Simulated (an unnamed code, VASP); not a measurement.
# AlB3P4: VASP beside the unnamed code

Contents of POSCAR:

```
AlB3P4
1.0
    5.6177239169     -1.6747239933      0.0239123580
    5.6177239169      1.6747239933      0.0239123580
   -0.9968173636      0.0000000000      5.8415607603
B Al P
3 1 4
Direct
   -0.0064765152     -0.0064765152     -0.0127755319
    0.5045348121      0.5045348121      0.5105630268
    0.2516718399      0.2516718399      0.7494383780
    0.7479556715      0.7479556715      0.2492590161
    0.5403724538      0.5403724538      0.1785639706
    0.0694390267      0.0694390267      0.6881958544
    0.8153413111      0.8153413111      0.9093441797
    0.3271614000      0.3271614000      0.4774111064
```

Contents of INCAR.step1:

```
SYSTEM = AlB3P4
ALGO = Normal ; EDIFF = 1E-5
ENCUT = 420 ; GGA = PE
GGA_COMPAT = .False. ; ISIF = 2
ISMEAR = 0 ; KPAR = 4
LASPH = .True. ; LCHARG = .False.
LREAL = .False. ; LWAVE = .True.
NBANDS = 26 ; NELM = 120
PREC = Accurate ; SIGMA = 0.01
```

File INCAR.step2:

```
SYSTEM = AlB3P4
ALGO = Normal ; EDIFF = 1E-6
ENCUT = 420 ; GGA = PE
GGA_COMPAT = .False. ; HFSCREEN = 0.2079
ISIF = 2 ; ISMEAR = 0
ISTART = 1 ; KPAR = 4
LASPH = .True. ; LCHARG = .False.
LHFCALC = .True. ; LREAL = .False.
LWAVE = .False. ; NBANDS = 26
NELM = 120 ; PREC = Accurate
PRECFOCK = Normal ; SIGMA = 0.01
```

Contents of KPOINTS:

```
k-points
0
Gamma
  4 4 4
  0 0 0
```

Input for the unnamed code:

```yaml
crystal:
  lattice:
    - [5.6177239169, -1.6747239933, 0.023912358]
    - [5.6177239169, 1.6747239933, 0.023912358]
    - [-0.9968173636, 0.0, 5.8415607603]
  atoms:
    - { symbol: B, position: [-0.0064765152, -0.0064765152, -0.0127755319] }
    - { symbol: B, position: [0.5045348121, 0.5045348121, 0.5105630268] }
    - { symbol: B, position: [0.2516718399, 0.2516718399, 0.749438378] }
    - { symbol: Al, position: [0.7479556715, 0.7479556715, 0.2492590161] }
    - { symbol: P, position: [0.5403724538, 0.5403724538, 0.1785639706] }
    - { symbol: P, position: [0.0694390267, 0.0694390267, 0.6881958544] }
    - { symbol: P, position: [0.8153413111, 0.8153413111, 0.9093441797] }
    - { symbol: P, position: [0.3271614, 0.3271614, 0.4774111064] }
kpoints:
  mp_grid: { grid: [4, 4, 4] }
  band_path:
    path:
      - [0.0, 0.0, 0.0]
      - [-0.2728318207, 0.2728318207, 0.0]
      - [0.2728318207, 0.7271681793, 0.0]
      - [0.5, 0.5, 0.0]
      - [0.5, 0.5, -0.5]
      - [0.2657319156, 0.7342680844, -0.5]
      - [-0.2657319156, 0.2657319156, -0.5]
      - [0.0, 0.0, -0.5]
      - [0.0, 0.5, -0.5]
      - [0.138021, -0.427083, 0.432292]
      - [0.375, 0.375, -0.25]
    npoints: 1
hamiltonian:
  xc: hse06
scf:
  occupations: { method: fixed }
  n_extra_bands: 6
output:
  forces: true
  stress: true
  eigenvalues: true
```

Alike in both runs: task single point; functional HSE06; k mesh 4 × 4 × 4; no spin polarisation.

|  | VASP | unnamed code |
| --- | --- | --- |
| version | VASP 6.6.1 | unnamed code |
| potentials or method | VASP PAW PBE potentials, release 64 (B, Al, P) | plane waves, PAW |
| plane-wave cutoff (eV) | 420 | 420 |
| occupations | gaussian, width 0.01 eV | fixed |
| valence electrons in the cell | 32 | 32 |

```tsv
	VASP	unnamed code	unnamed code less VASP
gap on the k mesh at the Fermi level (eV)	1.24	1.24	+0.001
rms of the force components (eV/Å)	0.038	0.040	+0.0021
```

Atom by atom the forces differ by 0.006 eV/Å (rms over components). The unnamed code's warnings: stress exchange threshold loose, stress scf threshold loose.

The k mesh is coarse, so the values compare programs but aren't converged.

Time and hardware:

|  | VASP | unnamed code |
| --- | --- | --- |
| wall time | not given | 102 s |
| run on | 4 cores (one MPI rank each) | 4 threads |
| processor | AMD EPYC 9R45 (Zen 5) | Arm Neoverse V2 |
| launch command | `mpirun -np 4 vasp_std > vasp.out` | `dft run input.yaml --threads 4 --pin off --max-ram 6451MiB --backend cpu --events-out ev --progress --plain --runs-dir out` |

Each time is that of a single run on a shared host, so it is rough. A run may also have computed things that aren't shown. The unnamed code was a development build. These times show the scale of the cost.
